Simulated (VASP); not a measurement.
Set up this calculation in VASP 6.6.1, as the native input.

* Task: single point
* Functional: r2SCAN
* Potentials or basis: VASP PAW PBE potentials, release 64 (Zn)
* Cutoff: 520 eV
* k mesh: 11 × 11 × 11
* Occupations: fermi-dirac, width 0.1 eV
* Spin: no spin polarisation
* Dipole correction: no
* Further INCAR settings: ALGO = Normal; EDIFF = 1e-06; NBANDS = 19

Zn:

```
Zn
1.0
     0.00000    2.91727    2.91727
     2.91727    0.00000    2.91727
     2.91727    2.91727    0.00000
Zn
2
Direct
  0.12500 0.12500 0.12500
  0.87500 0.87500 0.87500
```

This isn't the form of Zn at room conditions, which is hcp.

The input as run:

POSCAR

```
Zn
1.0
    0.0000000000      2.9172692339      2.9172692339
    2.9172692339      0.0000000000      2.9172692339
    2.9172692339      2.9172692339      0.0000000000
Zn
2
Direct
    0.1250000000      0.1250000000      0.1250000000
    0.8750000000      0.8750000000      0.8750000000
```

INCAR.step1

```
SYSTEM = Zn
PREC     = Accurate       ! precision mode
ENCUT    = 520            ! plane-wave cutoff, eV
ISMEAR   = -1             ! smearing method
SIGMA    = 0.1            ! smearing width, eV
LREAL    = .FALSE.        ! projectors in reciprocal space
LASPH    = .TRUE.         ! aspherical terms in the spheres
NELM     = 100            ! most SCF steps
NBANDS   = 19             ! bands
GGA      = PE             ! functional
ALGO     = Normal         ! electronic algorithm
EDIFF    = 1E-4           ! SCF threshold, eV
LWAVE    = .TRUE.         ! write WAVECAR
LCHARG   = .FALSE.        ! write CHGCAR
```

INCAR.step2

```
SYSTEM = Zn
PREC     = Accurate       ! precision mode
ENCUT    = 520            ! plane-wave cutoff, eV
EDIFF    = 1E-6           ! SCF threshold, eV
ISMEAR   = -1             ! smearing method
SIGMA    = 0.1            ! smearing width, eV
LREAL    = .FALSE.        ! projectors in reciprocal space
LASPH    = .TRUE.         ! aspherical terms in the spheres
NELM     = 100            ! most SCF steps
ALGO     = Normal         ! electronic algorithm
ISIF     = 2              ! what is computed and relaxed
LWAVE    = .FALSE.        ! write WAVECAR
LCHARG   = .FALSE.        ! write CHGCAR
METAGGA  = R2SCAN         ! meta-GGA
LMIXTAU  = .TRUE.       
NBANDS   = 19             ! bands
ISTART   = 1
```

KPOINTS

```
regular mesh
0
G
  11 11 11
  0 0 0
```

Potentials or basis: VASP PAW PBE potentials, release 64 (Zn).

Command:

```sh
$ cat potpaw_PBE.64/Zn/POTCAR > POTCAR
$ cp INCAR.step1 INCAR
$ mpirun -np 1 vasp_std > vasp.out
$ cp INCAR.step2 INCAR
$ mpirun -np 1 vasp_std > vasp.out
```

It gave:

| Quantity | Value |
| --- | --- |
| Pressure | -2.0 GPa |
| Band gap on the k mesh | zero (bands 12 and 13 overlap by 5.99 eV) |

Caveat: the PAW data sets were made with another functional, which shifts forces and pressure a little.

It took 110 s on 1 thread of Intel Xeon 8481C, with other jobs on the host, peak memory 0.2 GiB.
